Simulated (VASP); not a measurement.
# B2WN4: single point with r2SCAN+rVV10

Crystal: B2WN4.

```
B W N
1.0
    -2.04808    2.04808    4.07781
     2.04808   -2.04808    4.07781
     2.04808    2.04808   -4.07781
B W N
2 1 4
Direct
  0.60142 0.60142 0.00000
  0.39858 0.39858 0.00000
  0.00000 0.00000 0.00000
  0.00000 0.50000 0.50000
  0.50000 0.00000 0.50000
  0.76346 0.76346 0.00000
  0.23654 0.23654 0.00000
```

```json
{
  "Program": "VASP 6.6.1",
  "Task": "single point",
  "Functional": "r2SCAN",
  "Dispersion": "rVV10",
  "Potentials or basis": "VASP PAW PBE potentials, release 64 (B, W_sv, N)",
  "Cutoff": "660 eV",
  "k mesh": "10 × 10 × 10",
  "Occupations": "fermi-dirac, width 0.03 eV",
  "Spin": "no spin polarisation",
  "Dipole correction": "no",
  "Further INCAR settings": "ALGO = Normal; EDIFF = 1e-06; NBANDS = 29"
}
```

| Item | Value |
| --- | --- |
| Pressure | 0.9 GPa |
| Largest force | 0.130 eV/Å |
| Band gap on the k mesh | zero (bands 20 and 21 overlap by 1.48 eV) |

Forces in eV/Å, atoms in the order of the input:
```
B    0.000  0.000 -0.014
B    0.000  0.000  0.014
W    0.000  0.000  0.000
N    0.000  0.000  0.000
N    0.000  0.000  0.000
N    0.000  0.000 -0.130
N    0.000  0.000  0.130
```

Stress tensor (GPa, compression positive):
```
1.04 0.00 0.00
0.00 1.04 0.00
0.00 0.00 0.48
```

Levels at points of the mesh, in eV from the Fermi level:
```
           k point  band 18  band 19  band 20  band 21  band 22  band 23
(0.00, 0.00, 0.00)    -1.46    -0.76    -0.30     0.51     0.51     2.59
(0.50, 0.00, 0.00)    -1.27    -0.59    -0.12     1.32     2.19     3.16
(0.50, 0.50, 0.00)    -0.68    -0.46    -0.05     0.50     3.43     4.19
(0.50, 0.50, 0.50)    -1.51    -1.04    -1.03    -1.03    -0.24     1.24
```

Run time: 31 min on 1 thread of Oxide Virtual Turin-like Processor (shared host), peak memory 0.68 GiB.

Caveat: the PAW data sets were made with another functional, which shifts forces and pressure a little; spin-orbit coupling is left out, which moves the levels of the heavy elements.
